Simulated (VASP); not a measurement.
# Br (Cmmm) in VASP: a series of runs

Runs on Br. Level: PBE. Tasks: single point.

Everything below comes from runs of VASP 6.6.1. Logs are shortened: lines on timing, memory, paths and dates and some standing lists are left out, and cuts for length are marked.

## Step 1: The cell of the first run

The structure is orthorhombic, space group Cmmm (No. 65). The conventional cell has a = 5.320 Å, b = 8.278 Å, c = 8.044 Å, α = 90.00°, β = 90.00°, γ = 90.00°. Within 3.5 Å of Br (site symmetry 2) lie 5 Br at 2.66 to 3.49 Å. Br (site symmetry mmm) has 8 Br at 3.49 Å within 4.6 Å.

## Step 2: Single point, PBE

File INCAR:

```
ALGO = Normal
EDIFF = 1E-6
ENCUT = 520
GGA = PE
ISIF = 2
ISMEAR = 0
LASPH = T
LCHARG = F
LREAL = F
LWAVE = F
NBANDS = 26
NELM = 100
PREC = Accurate
SIGMA = 0.1
```

File KPOINTS:

```
k-points
0
Gamma
  8 8 6
```

File POSCAR:

```
Br
1.0
    2.6600688455     -4.1390786686      0.0000000000
    2.6600688455      4.1390786686      0.0000000000
    0.0000000000      0.0000000000      8.0437620383
Br
5
Direct
    0.5000000000      0.0000000000      0.3076847116
    0.0000000000      0.5000000000      0.6923152884
    0.0000000000      0.5000000000      0.3076847116
    0.5000000000      0.0000000000      0.6923152884
    0.0000000000      0.0000000000      0.0000000000
```

Potentials or basis: VASP PAW PBE potentials, release 64 (Br).

Launch:

```bash
cat potpaw_PBE.64/Br/POTCAR > POTCAR
mpirun -np 1 vasp_std > vasp.out
```

OUTCAR:

```text
EDIFF = 1E-6
   ENCUT = 520
   GGA = PE
   ISIF = 2
   ISMEAR = 0
   LASPH = T
   LREAL = F
   NELM = 100
   PREC = Accurate

 ion  position               nearest neighbor table
   1  0.500  0.000  0.308-   3 2.66   3 2.66
   2  0.000  0.500  0.692-   4 2.66   4 2.66
   3  0.000  0.500  0.308-   1 2.66   1 2.66
   4  0.500  0.000  0.692-   2 2.66   2 2.66
   5  0.000  0.000  0.000-

  LATTYP: Found a base centered orthorhombic cell.
 ALAT       =     5.3201376910
 B/A-ratio  =     1.5560043401
 C/A-ratio  =     1.5119462137

  Lattice vectors:

 A1 = (   2.6600688455,  -4.1390786686,   0.0000000000)
 A2 = (   2.6600688455,   4.1390786686,   0.0000000000)
 A3 = (   0.0000000000,   0.0000000000,   8.0437620383)

Analysis of symmetry for initial positions (statically):
=====================================================================
 Subroutine PRICEL returns:
 Original cell was already a primitive cell.

 Routine SETGRP: Setting up the symmetry group for a
 base centered orthorhombic supercell.

 Subroutine GETGRP returns: Found  8 space group operations
 (whereof  8 operations were pure point group operations)
 out of a pool of  8 trial point group operations.

The static configuration has the point symmetry D_2h.

Analysis of symmetry for dynamics (positions and initial velocities):
=====================================================================
 Subroutine PRICEL returns:
 Original cell was already a primitive cell.

 Routine SETGRP: Setting up the symmetry group for a
 base centered orthorhombic supercell.

 Subroutine GETGRP returns: Found  8 space group operations
 (whereof  8 operations were pure point group operations)
 out of a pool of  8 trial point group operations.

The dynamic configuration has the point symmetry D_2h.

 Subroutine INISYM returns: Found  8 space group operations
 (whereof  8 operations are pure point group operations),
 and found     1 'primitive' translations

----------------------------------------------------------------------------------------

                                     Primitive cell

  volume of cell :     177.1274

  direct lattice vectors                    reciprocal lattice vectors
     2.660068846 -4.139078669  0.000000000     0.187965060 -0.120799830  0.000000000
     2.660068846  4.139078669  0.000000000     0.187965060  0.120799830  0.000000000
     0.000000000  0.000000000  8.043762038     0.000000000  0.000000000  0.124319938

  length of vectors
     4.920156348  4.920156348  8.043762038     0.223435590  0.223435590  0.124319938

  position of ions in fractional coordinates (direct lattice)
     0.500000000  0.000000000  0.307684712
     0.000000000  0.500000000  0.692315288
     0.000000000  0.500000000  0.307684712
     0.500000000  0.000000000  0.692315288
     0.000000000  0.000000000  0.000000000

  ion indices of the primitive-cell ions
   primitive index   ion index
                 1           1
                 2           2
                 3           3
                 4           4
                 5           5

----------------------------------------------------------------------------------------

 KPOINTS: k-points

Automatic generation of k-mesh.
 Grid dimensions read from file:
 generate k-points for:    8    8    6

 Generating k-lattice:

  Cartesian coordinates                     Fractional coordinates (reciprocal lattice)
     0.023495632 -0.015099979  0.000000000     0.125000000  0.000000000  0.000000000
     0.023495632  0.015099979  0.000000000     0.000000000  0.125000000  0.000000000
     0.000000000  0.000000000  0.020719990     0.000000000  0.000000000  0.166666667

  Length of vectors
     0.027929449  0.027929449  0.020719990

  Shift w.r.t. Gamma in fractional coordinates (k-lattice)
     0.000000000  0.000000000  0.000000000

 Subroutine IBZKPT returns following result:
 ===========================================

 Found     84 irreducible k-points:

 Following reciprocal coordinates:
            Coordinates               Weight
  0.000000  0.000000  0.000000      1.000000
  0.125000  0.000000  0.000000      4.000000
  0.250000  0.000000  0.000000      4.000000
  0.375000  0.000000  0.000000      4.000000
  0.500000  0.000000  0.000000      2.000000
  0.125000  0.125000  0.000000      2.000000
[... 16 lines left out ...]
  0.125000  0.000000  0.166667      8.000000
  0.250000  0.000000  0.166667      8.000000
 [... further k-points ...]
   k-points           NKPTS =     84   k-points in BZ     NKDIM =     84   number of bands    NBANDS=     26
   number of dos      NEDOS =    301   number of ions     NIONS =      5
   total plane-waves  NPLWV =  96000
   dimension x,y,z NGX =    40 NGY =   40 NGZ =   60
   dimension x,y,z NGXF=    80 NGYF=   80 NGZF=  120
   ions per type =               5
   NGX,Y,Z   is equivalent  to a cutoff of  13.52, 13.52, 12.40 a.u.
   NGXF,Y,Z  is equivalent  to a cutoff of  27.03, 27.03, 24.80 a.u.
 SYSTEM =  unknown system
   PREC   = accura    normal or accurate (medium, high low for compatibility)
   ISTART =      0    job   : 0-new  1-cont  2-samecut
   ICHARG =      2    charge: 1-file 2-atom 10-const
   ISPIN  =      1    spin polarized calculation?
   LNONCOLLINEAR =      F non collinear calculations
   LSORBIT =      F    spin-orbit coupling
   LASPH  =      T    aspherical Exc in radial PAW
   ENCUT  =  520.0 eV  38.22 Ry    6.18 a.u.   9.15  9.15 14.96*2*pi/ulx,y,z
   NELM   =    100;   NELMIN=  2; NELMDL= -5     # of ELM steps
   EDIFF  = 0.1E-05   stopping-criterion for ELM
   LREAL  =      F    real-space projection
   EDIFFG = 0.1E-04   stopping-criterion for IOM
   NSW    =      0    number of steps for IOM
   IBRION =     -1    ionic relax: 0-MD 1-quasi-New 2-CG
   NFREE  =      0    steps in history (QN), initial steepest desc. (CG)
   ISIF   =      2    stress and relaxation
   ISYM   =      2    0-nonsym 1-usesym 2-fastsym
   POTIM  = 0.5000    time-step for ionic-motion
   TEBEG  =    0.0;   TEEND  =   0.0 temperature during run
   PSTRESS=    0.0 pullay stress
   NELECT =      35.0000    total number of electrons
   NUPDOWN=      -1.0000    fix difference up-down
   EMIN   =  10.00;   EMAX   =-10.00  energy-range for DOS
   EFERMI =   0.00;   METHOD = LEGACY
   ISMEAR =     0;   SIGMA  =   0.10  broadening in eV -4-tet -1-fermi 0-gaus
   EFERMI_NEDOS =   21; number of points for ismear=-14 and -15
   IALGO  =     38    algorithm
   IMIX   =      4    mixing-type and parameters
     AMIX     =   0.40;   BMIX     =  1.00
     AMIX_MAG =   1.60;   BMIX_MAG =  1.00
  volume/ion in A,a.u.               =      35.43       239.06
  Fermi-wavevector in a.u.,A,eV,Ry     =   0.953533  1.801916 12.370752  0.909225
  Thomas-Fermi vector in A             =   2.082196
   LORBIT       =      0    0 simple, 1 ext, 2 COOP (PROOUT), +10 PAW based schemes
   GGA     = PE    functional components
   LHFCALC =     F    Hartree Fock is set to
   AEXX    =    0.0000 exact exchange contribution
   IVDW    =     0    specifies the selected vdW correction
   LEPSILON=     F    determine dielectric tensor
   LRPA    =     F    only Hartree local field effects (RPA)
 non-spin polarized calculation
 Gauss-broadening in eV      SIGMA  =   0.10
  energy-cutoff  :      520.00
  volume of cell :      177.13
 maximum number of plane-waves:      4794
 NGX is ok and might be reduce to    40

 number of electron      34.9999993 magnetization

 Free energy of the ion-electron system (eV)
  ---------------------------------------------------
  ext. energy  EPLUGINS =         0.00000000
  ---------------------------------------------------
  free energy    TOTEN  =        -6.60606020 eV

  energy without entropy =       -6.57586597  energy(sigma->0) =       -6.59096308

 E-fermi :  -0.5733     XC(G=0):  -7.6298

 val. band max:       -0.5740001288   @ k =  -0.3750   0.3750   0.5000
 cond. band min:      -0.5689512561   @ k =   0.5000   0.5000   0.1667
 fundamental gap:      0.0050488727
 Fermi energy:        -0.5733186005

 k-point     1 :       0.0000    0.0000    0.0000
  band No.  band energies     occupation
      1     -16.2032      2.00000
      2     -15.7378      2.00000
      3     -13.7591      2.00000
      4     -13.5853      2.00000
      5     -13.3362      2.00000
      6      -6.2289      2.00000
[... 18 lines left out ...]
     25       7.1497      0.00000
     26       8.1256      0.00000

 k-point     2 :       0.1250    0.0000    0.0000
  band No.  band energies     occupation
      1     -16.1370      2.00000
      2     -15.6727      2.00000
      3     -13.9018      2.00000
      4     -13.5835      2.00000
      5     -13.4767      2.00000
      6      -5.9468      2.00000
[... 18 lines left out ...]
     25       7.3524      0.00000
     26       8.3261      0.00000

 k-point     3 :       0.2500    0.0000    0.0000
  band No.  band energies     occupation
      1     -15.9417      2.00000
      2     -15.4805      2.00000
      3     -14.2699      2.00000
      4     -13.8380      2.00000
      5     -13.5779      2.00000
      6      -5.1650      2.00000
[... 18 lines left out ...]
     25       7.8486      0.00000
     26       8.4482      0.00000

 k-point     4 :       0.3750    0.0000    0.0000
  band No.  band energies     occupation
      1     -15.6277      2.00000
      2     -15.1717      2.00000
      3     -14.7414      2.00000
      4     -14.3011      2.00000
      5     -13.5718      2.00000
      6      -4.0902      2.00000
[... 18 lines left out ...]
     25       8.4110      0.00000
     26       8.8902      0.00000
[... 496 lines left out ...]
      1     -16.1966      2.00000
      2     -15.7476      2.00000
      3     -13.7581      2.00000
      4     -13.5806      2.00000
      5     -13.3375      2.00000
      6      -6.2229      2.00000
[... 18 lines left out ...]
     25       7.1403      0.00000
     26       7.8996      0.00000

 k-point    23 :       0.1250    0.0000    0.1667
  band No.  band energies     occupation
      1     -16.1305      2.00000
      2     -15.6823      2.00000
      3     -13.9005      2.00000
      4     -13.5799      2.00000
      5     -13.4774      2.00000
      6      -5.9412      2.00000
[... 18 lines left out ...]
     25       7.3093      0.00000
     26       8.1080      0.00000

 k-point    24 :       0.2500    0.0000    0.1667
  band No.  band energies     occupation
      1     -15.9355      2.00000
      2     -15.4897      2.00000
      3     -14.2676      2.00000
      4     -13.8427      2.00000
      5     -13.5716      2.00000
      6      -5.1601      2.00000
[... 18 lines left out ...]
     25       7.7502      0.00000
     26       8.5291      0.00000

 [... further k-points ...]

------------------------ aborting loop because EDIFF is reached ----------------------------------------

  FORCE on cell =-STRESS in cart. coord.  units (eV):
  Direction    XX          YY          ZZ          XY          YZ          ZX
  --------------------------------------------------------------------------------------
  -------------------------------------------------------------------------------------
  Total        0.0021461     -0.0069597     -0.0081856      0.0000000      0.0000000      0.0000000
  in kB        0.0194118     -0.0629527     -0.0740412      0.0000000      0.0000000      0.0000000
  external PRESSURE =      -0.0391940 kB  Pullay stress =       0.0000000 kB

 VOLUME and BASIS-vectors are now :
 -----------------------------------------------------------------------------
  energy-cutoff  :      520.00
  volume of cell :      177.13
      direct lattice vectors                 reciprocal lattice vectors
     2.660068846 -4.139078669  0.000000000     0.187965060 -0.120799830  0.000000000
     2.660068846  4.139078669  0.000000000     0.187965060  0.120799830  0.000000000
     0.000000000  0.000000000  8.043762038     0.000000000  0.000000000  0.124319938

 POSITION                                       TOTAL-FORCE (eV/Angst)
 -----------------------------------------------------------------------------------
      1.33003     -2.06954      2.47494        -0.000000      0.000000     -0.000163
      1.33003      2.06954      5.56882        -0.000000     -0.000000      0.000163
      1.33003      2.06954      2.47494         0.000000     -0.000000     -0.000163
      1.33003     -2.06954      5.56882         0.000000      0.000000      0.000163
      0.00000      0.00000      0.00000         0.000000      0.000000      0.000000
 -----------------------------------------------------------------------------------
    total drift:                                0.000000     -0.000000     -0.000000

  FREE ENERGIE OF THE ION-ELECTRON SYSTEM (eV)
  ---------------------------------------------------
  free  energy   TOTEN  =        -6.6060601998 eV

  energy  without entropy=       -6.5758659687  energy(sigma->0) =       -6.59096308
```

Run time: 4.8 min. Hardware: 1 thread of Intel Xeon Platinum 8488C (Sapphire Rapids), shared host; peak memory 0.45 GiB.

What came out:

| Item | Value |
| --- | --- |
| Free energy | -6.6061 eV |
| Pressure | 0.0 GPa |
| Band gap on the k mesh | zero (an odd number of electrons rules out a gap without spin polarisation) |

Caveat: an odd number of electrons without spin polarisation forces a metal; a magnetic or distorted state may lie lower.

## Step 3: Single point, PBE

File INCAR:

```
SYSTEM = Br
PREC = Accurate ; ENCUT = 520
EDIFF = 1E-7 ; ISMEAR = 0
SIGMA = 0.1 ; LREAL = .FALSE.
LASPH = .TRUE. ; NELM = 100
ALGO = Normal ; ISIF = 2
LWAVE = .FALSE. ; LCHARG = .FALSE.
GGA = PE ; NBANDS = 26
```

File KPOINTS:

```
regular mesh
0
G
  8 8 6
  0 0 0
```

POSCAR is that of step 2.

Potentials or basis: VASP PAW PBE potentials, release 64 (Br).

Launch:

```bash
cat potpaw_PBE.64/Br/POTCAR > POTCAR
mpirun -np 1 vasp_std > vasp.out
```

It took 5.4 min on 1 thread of Intel Xeon Platinum 8488C (Sapphire Rapids), shared host; peak memory 0.44 GiB.

It converged, with:

```
Free energy            : -6.6061 eV
Pressure               : 0.0 GPa
Band gap on the k mesh : zero (an odd number of electrons rules out a gap without spin polarisation)
```

Levels at points of the mesh, in eV from the Fermi level:
```
           k point  band 13  band 14  band 15  band 16  band 17  band 18  band 19  band 20  band 21  band 22
(0.00, 0.00, 0.00)    -1.49    -0.67    -0.56    -0.22    -0.13     0.34     3.00     3.25     5.51     6.41
(0.50, 0.00, 0.00)    -1.63    -1.58    -1.51    -0.99    -0.77    -0.59    -0.43     0.32     7.60     8.19
(0.50, 0.50, 0.00)    -0.67    -0.36    -0.36    -0.26     0.01     0.25     3.03     3.28     6.21     7.11
(0.00, 0.00, 0.50)    -1.28    -1.10    -0.68    -0.45     0.03     0.20     2.99     3.25     6.21     6.63
(0.50, 0.00, 0.50)    -1.88    -1.63    -1.59    -1.47    -0.85    -0.31    -0.19     0.33     8.12     8.23
(0.50, 0.50, 0.50)    -1.18    -0.48    -0.35    -0.01     0.07     0.73     3.03     3.28     7.11     7.21
```

Caveat: an odd number of electrons without spin polarisation forces a metal; a magnetic or distorted state may lie lower.
